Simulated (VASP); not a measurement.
Wanted: the native input for a VASP 6.6.1 run.

```yaml
Task: electric field gradients
Functional: LDA
Potentials_or_basis: VASP PAW LDA potentials, release 64 (Y_sv)
Cutoff: 400 eV
k_mesh: 13 × 13 × 13
Occupations: fermi-dirac, width 0.05 eV
Spin: no spin polarisation
Dipole_correction: no
Further_INCAR_settings: ALGO = Normal; EDIFF = 1e-08; NBANDS = 12
```

The structure of Y lies in POSCAR:

```
Y
1.0
    0.0000000000      2.4601500000      2.4850000000
    2.4601500000      0.0000000000      2.4850000000
    2.4601500000      2.4601500000      0.0000000000
Y
1
Direct
    0.0000000000      0.0000000000      0.0000000000
```

This isn't the form of Y at room conditions, which is hcp.

This cell differs from its parent crystal: equal xx and yy strain of -1 %.

One way to write it, as run:

INCAR

```
SYSTEM = Y
PREC = Accurate ; ENCUT = 400
EDIFF = 1E-8 ; ISMEAR = -1
SIGMA = 0.05 ; LREAL = .FALSE.
LASPH = .TRUE. ; NELM = 120
ALGO = Normal ; ISIF = 2
LWAVE = .FALSE. ; LCHARG = .FALSE.
LEFG = .TRUE. ; NBANDS = 12
GGA_COMPAT = .FALSE.
```

KPOINTS

```
regular mesh
0
G
  13 13 13
  0 0 0
```

Potentials or basis: VASP PAW LDA potentials, release 64 (Y_sv).

Command:

```bash
$ cat potpaw_LDA.64/Y_sv/POTCAR > POTCAR
$ mpirun -np 1 vasp_std > vasp.out
```

Results of the run:

| Property | Result |
| --- | --- |
| Pressure | -1.1 GPa |
| Band gap on the k mesh | zero (an odd number of electrons rules out a gap without spin polarisation) |
| Largest electric field gradient by atom | Y -1.0 V/Å² |

Caveat: the cell differs from its parent crystal (equal xx and yy strain of -1 %); without QUAD_EFG the Cq values of the log hold for a quadrupole moment of 1 mb, not for the nuclei.

Run time: 34 s on 1 thread of Intel Xeon 8481C, with other jobs on the host, peak memory 0.18 GiB.
